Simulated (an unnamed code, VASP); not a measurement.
**Two plane-wave programs on AlRu**

```xyz
2
Lattice="2.9916 0.0000 0.0000 0.0000 2.9916 0.0000 0.0000 0.0000 3.0813" Properties=species:S:1:pos:R:3 pbc="T T T"
Al    0.0000    0.0000    0.0000
Ru    1.4958    1.4958    1.5407
```

Change from the starting cell: z stretched by +3 %, ions relaxed.

Alike in both runs: functional PBE; k mesh 16 × 16 × 16; occupations fermi-dirac, width 0.05 eV; no spin polarisation.

The unnamed code relaxed the structure, and its values are those at the end. VASP's run is a single point on that final structure, the one shown.

|  | VASP | unnamed code |
| --- | --- | --- |
| version | VASP 6.6.1 | unnamed code |
| potentials or method | VASP PAW PBE potentials, release 64 (Al, Ru_pv) | plane-wave PAW, scalar-relativistic |
| plane-wave cutoff (eV) | 520 | 420 |
| valence electrons in the cell | 17 | 19 |

```tsv
	VASP	unnamed code	unnamed code less VASP
pressure (GPa)	-3.3	-3.3	+0.04
```

With one functional, cell and mesh, what is left measures potentials, basis and numerics. VASP's potentials hold 17 valence electrons a cell and the unnamed code's 19, so a difference there can come from the potentials and not from the codes. The unnamed code's warnings: stress scf threshold loose.

Run times:

- unnamed code: 8.8 s of wall time on 1 thread of an Intel Xeon 6975P-C (Granite Rapids), started by `dft run input.yaml --threads 1 --pin off --max-ram 3072MiB --backend cpu --events-out ev --progress --plain --runs-dir out`.

Each time is that of a single run on a host shared with other jobs, which can slow it. The unnamed code's time covers its whole relaxation. The unnamed code was a development build.
